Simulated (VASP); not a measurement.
# Yb3InC: relaxation of cell and atoms with revPBE

Crystal: Yb3InC.

```xyz
5
Lattice="5.0632 0.0000 0.0000 0.0000 5.0632 0.0000 0.0000 0.0000 5.0632" Properties=species:S:1:pos:R:3 pbc="T T T"
Yb    2.5316    0.0000    2.5316
Yb    2.5316    2.5316    0.0000
Yb    0.0000    2.5316    2.5316
In    0.0000    0.0000    0.0000
C     2.5316    2.5316    2.5316
```

```
Program                : VASP 6.6.1
Task                   : relaxation of cell and atoms
Functional             : revPBE
Potentials or basis    : VASP PAW PBE potentials, release 64 (Yb, In_d, C)
Cutoff                 : 600 eV
k mesh                 : 3 × 3 × 3
Occupations            : gaussian, width 0.01 eV
Spin                   : no spin polarisation
Target pressure        : 20 GPa
Dipole correction      : no
Further INCAR settings : ALGO = Normal; EDIFF = 1e-07; IBRION = 2; EDIFFG = -0.1; NSW = 80; ISIF = 3
```

```
Relaxed volume                                         : 19.29 Å³/atom
Relaxed cell                                           : a = 4.586 Å, b = 4.586 Å, c = 4.586 Å, α = 90.00°, β = 90.00°, γ = 90.00°
Space group after relaxing (to 0.05 Å)                 : Pm-3m (No. 221)
Energy change on relaxing (the enthalpy is what falls) : +241.5 meV/atom
Ionic steps                                            : 4
Pressure after relaxing                                : 19.4 GPa
```

The path:
```
step  energy change (eV)  largest force (eV/Å)  pressure (GPa)  volume (Å³)
   1              0.0000                0.0000           -2.02       129.80
   2              7.1047                0.0000           71.77        73.65
   3              1.0871                0.0000           18.39        97.48
   4              1.2075                0.0000           19.39        96.45
```

Final structure:
```xyz
5
Lattice="4.5861 0.0000 0.0000 0.0000 4.5861 0.0000 0.0000 0.0000 4.5861" Properties=species:S:1:pos:R:3 pbc="T T T"
Yb    2.2930    0.0000    2.2930
Yb    2.2930    2.2930    0.0000
Yb    0.0000    2.2930    2.2930
In    0.0000    0.0000    0.0000
C     2.2930    2.2930    2.2930
```

Levels at points of the mesh, in eV from the Fermi level:
```tsv
k point	band 39	band 40	band 41	band 42	band 43	band 44	band 45	band 46	band 47	band 48
(0.00, 0.00, 0.00)	-0.39	-0.39	-0.14	-0.14	0.53	0.53	0.53	0.65	0.65	0.65
```

It took 12 min on 1 thread of Intel(R) Xeon(R) 6975P-C (Granite Rapids), on a shared host, peak memory 0.27 GiB.

Caveat: the k points lie up to 0.46 Å⁻¹ apart in the final cell; the cell is relaxed towards a set pressure, so the enthalpy falls and the energy may rise; the volume moved by over 15 % at a fixed basis, so the end points are rough; the PAW data sets were made with another functional, which shifts forces and pressure a little; spin-orbit coupling is left out, which moves the levels of the heavy elements; without U or exact exchange the f levels are misplaced, which can close gaps and shift moments and volumes. Spin polarisation is off, so any magnetic state and its effect on volume and gap are missing.
